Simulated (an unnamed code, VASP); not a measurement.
# LiBe in VASP and in the unnamed code

The input INCAR:

```
SYSTEM = LiBe
ALGO = Fast
EDIFF = 1E-6
EDIFFG = -0.04
ENCUT = 600
GGA = PE
IBRION = 2
ISIF = 3
ISMEAR = 0
LASPH = .TRUE.
LCHARG = .FALSE.
LREAL = .FALSE.
LWAVE = .FALSE.
NELM = 60
NSW = 90
PREC = Accurate
SIGMA = 0.1
```

KPOINTS

```
k-points
0
G
  6 6 4
  0 0 0
```

The input POSCAR:

```
LiBe
1.0
    3.2591284787      0.0000000000      0.0000000000
   -1.6295642393      2.8224880567      0.0000000000
    0.0000000000      0.0000000000      5.2193818668
Li Be
2 2
Direct
    0.3333333333      0.6666666667      0.0000000000
    0.6666666667      0.3333333333      0.5000000000
    0.3333333333      0.6666666667      0.3821000000
    0.6666666667      0.3333333333      0.8821000000
```

Input for the unnamed code:

```yaml
crystal:
  lattice:
    - [3.2591284787, 0.0, 0.0]
    - [-1.6295642393, 2.8224880567, 0.0]
    - [0.0, 0.0, 5.2193818668]
  atoms:
    - { symbol: Li, position: [0.3333333333, 0.6666666667, 0.0] }
    - { symbol: Li, position: [0.6666666667, 0.3333333333, 0.5] }
    - { symbol: Be, position: [0.3333333333, 0.6666666667, 0.3821] }
    - { symbol: Be, position: [0.6666666667, 0.3333333333, 0.8821] }
basis:
  ecutwfc: 420
kpoints:
  mp_grid: { grid: [6, 6, 4] }
hamiltonian:
  xc: pbe
scf:
  occupations: { method: gaussian, width: 0.1 }
  lower_state_search: "off"
output:
  forces: true
  stress: true
  eigenvalues: true
relax:
  adjacent_minimum: "off"
  f_tol: 0.04
  max_steps: 70
  cell: { stress_tol: 0.4 }
```

Alike in both runs: task relaxation of cell and atoms; functional PBE; k mesh 6 × 6 × 4; occupations gaussian, width 0.1 eV; no spin polarisation.

|  | VASP | unnamed code |
| --- | --- | --- |
| version | VASP 6.6.1 | unnamed code |
| potentials or method | VASP PAW PBE potentials, release 64 (Li_sv, Be), cutoff 600 eV | scalar-relativistic, plane waves, PAW |
| valence electrons in the cell | 10 | 10 |

```csv
,VASP,unnamed code,unnamed code less VASP
"gap on the k mesh at the Fermi level, each at its own relaxed structure (eV)",none,none,-
relaxed volume (Å³/atom),16.60,17.67,+1.077
relaxed length of the cell vector where the two differ most in proportion (Å),4.047,4.160,+0.1130
```

A gap of «none» marks a metal or a gap that the smearing closes. One of these differences is far larger than is usual between the two programs; its cause wasn't traced.

The k mesh is coarse, so the values compare programs but aren't converged. Noted on VASP's run: the cutoff is under 1.25 times that of the potentials, so the pressure is a little rough; the volume moved by over 15 %.

Time and hardware:

|  | VASP | unnamed code |
| --- | --- | --- |
| wall time | not given | 16 s |
| run on | 1 core | 1 thread |
| processor | Intel Xeon Platinum 8488C (Sapphire Rapids) | Arm Neoverse V1 |
| launch command | `mpirun -np 1 vasp_std > vasp.out` | `dft run input.yaml --threads 1 --pin off --max-ram 2560MiB --backend cpu --events-out ev --progress --plain --runs-dir out` |

Each time is that of a single run on a shared host, so it is rough. The unnamed code's time covers its whole relaxation, of 12 steps. The unnamed code was a development build. These times show the scale of the cost.
